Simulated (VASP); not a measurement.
## Mg5Se2: single point with PBE

Mg5Se2:

```
Mg Se
1.0
     0.00000    4.89468    4.89468
     4.89468    0.00000    4.89468
     4.89468    4.89468    0.00000
Mg Se
5 2
Direct
  0.64852 0.64852 0.64852
  0.64852 0.64852 0.05444
  0.64852 0.05444 0.64852
  0.05444 0.64852 0.64852
  0.50000 0.50000 0.50000
  0.00000 0.00000 0.00000
  0.25000 0.25000 0.25000
```

The cell was generated, and may not be a known phase.

```
Program                : VASP 6.6.1
Task                   : single point
Functional             : PBE
Potentials or basis    : VASP PAW PBE potentials, release 64 (Mg, Se)
Cutoff                 : 600 eV
k mesh                 : 4 × 4 × 4
Occupations            : gaussian, width 0.2 eV
Spin                   : no spin polarisation
Dipole correction      : no
Further INCAR settings : ALGO = Normal; EDIFF = 1e-06; NBANDS = 20
```

The pressure is 0.4 GPa. The largest force is 0.018 eV/Å. The band gap on the k mesh is zero (bands 11 and 12 overlap by 0.77 eV).

Forces on the atoms (eV/Å):
```
Mg  -0.010 -0.010 -0.010
Mg   0.010  0.010 -0.010
Mg   0.010 -0.010  0.010
Mg  -0.010  0.010  0.010
Mg   0.000  0.000  0.000
Se   0.000  0.000  0.000
Se   0.000  0.000  0.000
```

Levels at points of the mesh, in eV from the Fermi level:
```csv
k point,band 7,band 8,band 9,band 10,band 11,band 12,band 13,band 14
"(0.00, 0.00, 0.00)",-1.21,-1.13,-1.13,-1.13,-0.45,-0.45,-0.45,1.81
"(0.50, 0.00, 0.00)",-1.26,-1.26,-1.06,-0.73,0.05,0.05,0.49,1.73
"(0.50, 0.50, 0.00)",-0.82,-0.63,-0.26,-0.26,0.32,0.32,0.77,0.96
```

It took 62 s on 1 thread of Intel Xeon 8481C, with other jobs on the host, peak memory 0.43 GiB.

Caveat: semilocal functionals underestimate gaps, and a narrow one can read as zero.
